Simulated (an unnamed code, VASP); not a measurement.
## One calculation of Ga2S, two programs

Contents of INCAR:

```
  PREC = Accurate
  ENCUT = 600
  EDIFF = 1E-6
  ISMEAR = 0
  SIGMA = 0.1
  LREAL = F
  LASPH = T
  NELM = 60
  ALGO = Normal
  ISIF = 3
  LWAVE = F
  LCHARG = F
  GGA = PE
  IBRION = 2
  NSW = 90
  EDIFFG = -0.04
```

Contents of KPOINTS:

```
Automatic mesh
0
Gamma
  6 6 4
```

File POSCAR:

```
Ga2S
1.0
    3.5173568800      0.0000000000      0.0000000000
   -1.7586784400      3.0461204200      0.0000000000
    0.0000000000      0.0000000000      6.3452121700
Ga S
2 1
Direct
    0.3333333300      0.6666666700      0.5000000000
    0.6666666700      0.3333333300      0.5000000000
    0.0000000000      0.0000000000      0.5000000000
```

Input for the unnamed code:

```yaml
crystal:
  lattice:
    - [3.51735688, 0.0, 0.0]
    - [-1.75867844, 3.04612042, 0.0]
    - [0.0, 0.0, 6.34521217]
  atoms:
    - { symbol: Ga, position: [0.33333333, 0.66666667, 0.5] }
    - { symbol: Ga, position: [0.66666667, 0.33333333, 0.5] }
    - { symbol: S, position: [0.0, 0.0, 0.5] }
basis:
  ecutwfc: 420
kpoints:
  mp_grid: { grid: [6, 6, 4] }
hamiltonian:
  xc: pbe
scf:
  occupations: { method: gaussian, width: 0.1 }
  lower_state_search: "off"
output:
  forces: true
  stress: true
  eigenvalues: true
relax:
  adjacent_minimum: "off"
  f_tol: 0.04
  max_steps: 70
  cell: { stress_tol: 0.4 }
```

Alike in both runs: task relaxation of cell and atoms; functional PBE; k mesh 6 × 6 × 4; occupations gaussian, width 0.1 eV; no spin polarisation.

|  | VASP | unnamed code |
| --- | --- | --- |
| version | VASP 6.6.1 | unnamed code |
| potentials or method | VASP PAW PBE potentials, release 64 (Ga_d, S) | scalar-relativistic, plane waves, PAW |
| plane-wave cutoff (eV) | 600 | 420 |
| valence electrons in the cell | 32 | 32 |

|  | VASP | unnamed code | unnamed code less VASP |
| --- | --- | --- | --- |
| gap on the k mesh at the Fermi level, each at its own relaxed structure (eV) | none | none | - |
| relaxed volume (Å³/atom) | 45.19 | 18.71 | -26.475 |
| relaxed length of the cell vector where the two differ most in proportion (Å) | 6.338 | 2.696 | -3.6425 |

A gap of «none» marks a metal or a gap that the smearing closes. One of these differences is far larger than is usual between the two programs; its cause wasn't traced.

Noted on VASP's run: the volume moved by over 15 %.

How long it took:

|  | unnamed code | VASP |
| --- | --- | --- |
| wall time | 38 s | not given |
| run on | 1 thread | 1 core |
| processor | Intel Xeon Platinum 8488C (Sapphire Rapids) | Intel Xeon 6975P-C (Granite Rapids) |
| launch command | `dft run input.yaml --threads 1 --pin off --max-ram 2048MiB --backend cpu --events-out ev --progress --plain --runs-dir out` | `mpirun -np 1 vasp_std > vasp.out` |

Each run was timed once on a shared host, so it is rough. The unnamed code's time covers its whole relaxation, of 24 steps. The unnamed code was a development build. These times show the scale of the cost.
